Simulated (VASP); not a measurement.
# BeTe in VASP: further runs, part 2 of 2

VASP 6.6.1. The steps go on from the part before.

**3. Single point, PBEsol (z stretched by +0.5 %, x and y held)**

File INCAR:

```
SYSTEM = BeTe
PREC     = Accurate       ! precision mode
ENCUT    = 600            ! plane-wave cutoff, eV
EDIFF    = 1E-6           ! SCF threshold, eV
ISMEAR   = 0              ! smearing method
SIGMA    = 0.01           ! smearing width, eV
LREAL    = .FALSE.        ! projectors in reciprocal space
LASPH    = .TRUE.         ! aspherical terms in the spheres
NELM     = 120            ! most SCF steps
ALGO     = Normal         ! electronic algorithm
ISIF     = 2              ! what is computed and relaxed
LWAVE    = .FALSE.        ! write WAVECAR
LCHARG   = .FALSE.        ! write CHGCAR
GGA      = PS             ! functional
NBANDS   = 11             ! bands
GGA_COMPAT= .FALSE.
```

File KPOINTS:

```
regular mesh
0
G
  8 8 8
  0 0 0
```

File POSCAR:

```
BeTe
1.0
    0.0000000000      2.8027859738      2.8167999037
    2.8027859738      0.0000000000      2.8167999037
    2.8027859738      2.8027859738      0.0000000000
Be Te
1 1
Direct
    0.0000000000      0.0000000000      0.0000000000
    0.7500000000      0.7500000000      0.7500000000
```

Potentials or basis: VASP PAW PBE potentials, release 64 (Be, Te).

Launch:

```console
cat potpaw_PBE.64/Be/POTCAR potpaw_PBE.64/Te/POTCAR > POTCAR
mpirun -np 1 vasp_std > vasp.out
```

OUTCAR:

```text
SYSTEM = BeTe
   PREC = Accurate
   ENCUT = 600
   EDIFF = 1E-6
   ISMEAR = 0
   LREAL = .FALSE.
   LASPH = .TRUE.
   NELM = 120
   ISIF = 2
   GGA = PS

 ion  position               nearest neighbor table
   1  0.000  0.000  0.000-   2 2.43   2 2.43   2 2.43   2 2.43
   2  0.750  0.750  0.750-   1 2.43   1 2.43   1 2.43   1 2.43

  LATTYP: Found a body centered tetragonal cell.
 ALAT       =     3.9637379366
 C/A-ratio  =     1.4212846302

  Lattice vectors:

 A1 = (  -2.8027859738,   0.0000000000,   2.8167999037)
 A2 = (   2.8027859738,   0.0000000000,   2.8167999037)
 A3 = (   0.0000000000,   2.8027859738,  -2.8167999037)

Analysis of symmetry for initial positions (statically):
=====================================================================
 Subroutine PRICEL returns:
 Original cell was already a primitive cell.

 Routine SETGRP: Setting up the symmetry group for a
 body centered tetragonal supercell.

 Subroutine GETGRP returns: Found  8 space group operations
 (whereof  8 operations were pure point group operations)
 out of a pool of 16 trial point group operations.

The static configuration has the point symmetry D_2d.

Analysis of symmetry for dynamics (positions and initial velocities):
=====================================================================
 Subroutine PRICEL returns:
 Original cell was already a primitive cell.

 Routine SETGRP: Setting up the symmetry group for a
 body centered tetragonal supercell.

 Subroutine GETGRP returns: Found  8 space group operations
 (whereof  8 operations were pure point group operations)
 out of a pool of 16 trial point group operations.

The dynamic configuration has the point symmetry D_2d.

 Subroutine INISYM returns: Found  8 space group operations
 (whereof  8 operations are pure point group operations),
 and found     1 'primitive' translations

----------------------------------------------------------------------------------------

                                     Primitive cell

  volume of cell :      44.2554

[... 117 lines left out ...]
   LEPSILON=     F    determine dielectric tensor
   LRPA    =     F    only Hartree local field effects (RPA)
 non-spin polarized calculation
 Gauss-broadening in eV      SIGMA  =   0.01
  energy-cutoff  :      600.00
  volume of cell :       44.26
 maximum number of plane-waves:      1492
   NGX = 15   NGY = 15   NGZ = 15

 number of electron       8.0000000 magnetization

 Free energy of the ion-electron system (eV)
  ---------------------------------------------------
  ext. energy  EPLUGINS =         0.00000000
  ---------------------------------------------------
  free energy    TOTEN  =        -8.21583942 eV

  energy without entropy =       -8.21583942  energy(sigma->0) =       -8.21583942

 E-fermi :   5.1718     XC(G=0):  -9.2379

 val. band max:        5.1143180752   @ k =   0.0000   0.0000   0.0000
 cond. band min:       6.9249700549   @ k =   0.5000   0.0000   0.5000
 fundamental gap:      1.8106519797
 Fermi energy:         5.1717505140

 k-point     1 :       0.0000    0.0000    0.0000
  band No.  band energies     occupation
      1      -7.2877      2.00000
      2       5.0871      2.00000
      3       5.1143      2.00000
      4       5.1143      2.00000
      5       8.6939      0.00000
      6       8.6939      0.00000
      7       8.7039      0.00000
      8       8.9026      0.00000
      9      13.3093      0.00000
     10      15.3154      0.00000
     11      15.4160      0.00000
[... 309 lines left out ...]
 k-point    24 :       0.3750   -0.0000    0.1250
  band No.  band energies     occupation
      1      -6.2536      2.00000
      2       0.6562      2.00000
      3       3.6097      2.00000
      4       3.6441      2.00000
      5       8.5582      0.00000
      6       9.7579      0.00000
      7      10.5754      0.00000
      8      11.5128      0.00000
      9      14.7406      0.00000
     10      15.3071      0.00000
     11      15.9860      0.00000

 [... further k-points ...]

------------------------ aborting loop because EDIFF is reached ----------------------------------------

  FORCE on cell =-STRESS in cart. coord.  units (eV):
  Direction    XX          YY          ZZ          XY          YZ          ZX
  --------------------------------------------------------------------------------------
  -------------------------------------------------------------------------------------
  Total        0.0083836      0.0083836     -0.0742157      0.0000000      0.0000000      0.0000000
  in kB        0.3035124      0.3035124     -2.6868325      0.0000000      0.0000000      0.0000000
  external PRESSURE =      -0.6932692 kB  Pullay stress =       0.0000000 kB

 VOLUME and BASIS-vectors are now :
 -----------------------------------------------------------------------------
  energy-cutoff  :      600.00
  volume of cell :       44.26
      direct lattice vectors                 reciprocal lattice vectors
     0.000000000  2.802785974  2.816799904    -0.178393928  0.178393928  0.177506396
     2.802785974  0.000000000  2.816799904     0.178393928 -0.178393928  0.177506396
     2.802785974  2.802785974  0.000000000     0.178393928  0.178393928 -0.177506396

 POSITION                                       TOTAL-FORCE (eV/Angst)
 -----------------------------------------------------------------------------------
      0.00000      0.00000      0.00000        -0.000000     -0.000000      0.000000
      4.20418      4.20418      4.22520         0.000000      0.000000     -0.000000
 -----------------------------------------------------------------------------------
    total drift:                               -0.000000     -0.000000     -0.000000

  FREE ENERGIE OF THE ION-ELECTRON SYSTEM (eV)
  ---------------------------------------------------
  free  energy   TOTEN  =        -8.2158394239 eV

  energy  without entropy=       -8.2158394239  energy(sigma->0) =       -8.21583942
```

OSZICAR:

```text
N       E                     dE             d eps       ncg     rms          rms(c)
DAV:   1     0.218636718621E+02    0.21864E+02   -0.35222E+03  1298   0.652E+02
DAV:   2    -0.699061901095E+01   -0.28854E+02   -0.27503E+02  1661   0.999E+01
DAV:   3    -0.834309899387E+01   -0.13525E+01   -0.13494E+01  1725   0.227E+01
DAV:   4    -0.835715638599E+01   -0.14057E-01   -0.14055E-01  1587   0.264E+00
DAV:   5    -0.835741974909E+01   -0.26336E-03   -0.26336E-03  1675   0.356E-01    0.401E+00
DAV:   6    -0.825297511172E+01    0.10444E+00   -0.97514E-02  1523   0.123E+00    0.240E+00
DAV:   7    -0.821564686917E+01    0.37328E-01   -0.98683E-02  1532   0.134E+00    0.404E-01
DAV:   8    -0.821571129551E+01   -0.64426E-04   -0.50421E-03  1472   0.407E-01    0.885E-02
DAV:   9    -0.821582226111E+01   -0.11097E-03   -0.17924E-04  1588   0.835E-02    0.272E-02
DAV:  10    -0.821583911385E+01   -0.16853E-04   -0.32907E-05  1479   0.279E-02    0.126E-02
DAV:  11    -0.821583942392E+01   -0.31007E-06   -0.94731E-07  1592   0.615E-03
   1 F= -.82158394E+01 E0= -.82158394E+01  d E =-.104241E-18
```

Wall time 26 s (1 thread of Intel Xeon 8259CL, shared host); peak memory 0.2 GiB.

What came out:

```yaml
Free_energy: -8.2158 eV
Pressure: -0.1 GPa
Band_gap_on_the_k_mesh: 1.81 eV (least direct gap 3.58 eV)
```

Levels at points of the mesh, in eV from the valence-band top:
```tsv
k point	band 1	band 2	band 3	band 4	band 5	band 6	band 7	band 8	band 9
(0.00, 0.00, 0.00)	-12.40	-0.03	0.00	0.00	3.58	3.58	3.59	3.79	8.20
(0.50, 0.00, 0.00)	-11.03	-5.64	-1.18	-1.14	3.05	4.53	4.56	7.65	10.86
(0.50, 0.50, 0.00)	-10.54	-5.21	-2.68	-2.68	1.84	2.62	9.75	9.75	11.53
(0.50, 0.00, 0.50)	-10.52	-5.18	-2.72	-2.71	1.81	2.58	9.75	9.77	11.56
```

Caveat: the cell differs from its parent crystal (z stretched by +0.5 %, x and y held); the PAW data sets were made with another functional, which shifts forces and pressure a little; spin-orbit coupling is left out, which moves the levels of the heavy elements. A k mesh can miss the band edges.

**4. Single point, PBEsol (equal xy, yz and zx engineering shears of -0.5 %)**

File INCAR:

```
  ALGO = Normal
  EDIFF = 1E-6
  ENCUT = 600
  GGA = PS
  GGA_COMPAT = F
  ISIF = 2
  ISMEAR = 0
  LASPH = T
  LCHARG = F
  LREAL = F
  LWAVE = F
  NBANDS = 11
  NELM = 120
  PREC = Accurate
  SIGMA = 0.01
```

File KPOINTS:

```
k-points
0
Gamma
  8 8 8
```

File POSCAR:

```
BeTe
1.0
   -0.0140139299      2.7957790089      2.7957790089
    2.7957790089     -0.0140139299      2.7957790089
    2.7957790089      2.7957790089     -0.0140139299
Be Te
1 1
Direct
    0.0003255658      0.0003255658      0.0003255658
    0.7496744342      0.7496744342      0.7496744342
```

Launch:

```console
cat potpaw_PBE.64/Be/POTCAR potpaw_PBE.64/Te/POTCAR > POTCAR
mpirun -np 1 vasp_std > vasp.out
```

Wall time 27 s (1 thread of Intel Xeon 8259CL, shared host); peak memory 0.2 GiB.

The run converged. Its results:

| Property | Result |
| --- | --- |
| Free energy | -8.2154 eV |
| Pressure | 0.2 GPa |
| Band gap on the k mesh | 1.78 eV (least direct gap 3.52 eV) |

Stress tensor (GPa, compression positive):
```
0.24 0.25 0.25
0.25 0.24 0.25
0.25 0.25 0.24
```

Levels at points of the mesh, in eV from the valence-band top:
| k point | band 1 | band 2 | band 3 | band 4 | band 5 | band 6 | band 7 | band 8 |
| --- | --- | --- | --- | --- | --- | --- | --- | --- |
| (0.00, 0.00, 0.00) | -12.47 | -0.06 | -0.06 | 0.00 | 3.52 | 3.52 | 3.57 | 3.81 |
| (0.50, 0.00, 0.00) | -11.09 | -5.71 | -1.20 | -1.17 | 3.05 | 4.50 | 4.54 | 7.63 |
| (0.50, 0.50, 0.00) | -10.58 | -5.25 | -2.78 | -2.72 | 1.78 | 2.55 | 9.74 | 9.77 |
| (0.50, 0.50, 0.50) | -11.06 | -5.70 | -1.24 | -1.24 | 2.97 | 4.48 | 4.48 | 7.58 |

Caveat: the cell differs from its parent crystal (equal xy, yz and zx engineering shears of -0.5 %); the PAW data sets were made with another functional, which shifts forces and pressure a little; spin-orbit coupling is left out, which moves the levels of the heavy elements. A k mesh can miss the band edges.

**5. Overview**

```tsv
cell	gap on the mesh (eV)	pressure (GPa)
a = 3.954, b = 3.954, c = 3.964 Å, angles 59.9, 59.9, 60.2°, 2 atoms	1.76	0.5
a = 3.974, b = 3.974, c = 3.964 Å, angles 60.1, 60.1, 59.8°, 2 atoms	1.81	-0.1
a = 3.954 Å, angles 60.3°, 2 atoms	1.78	0.2
```

Alike in all rows: task single point; level PBEsol; potentials or basis VASP PAW PBE potentials, release 64 (Be, Te); no spin polarisation; k mesh 8 × 8 × 8; cutoff (eV) 600; smearing gaussian 0.01 eV.

Caveats: the PAW data sets were made with another functional, which shifts forces and pressure a little; spin-orbit coupling is left out, which moves the levels of the heavy elements.

Total energies depend on the potentials used, so only differences within one code and one set of settings carry meaning.
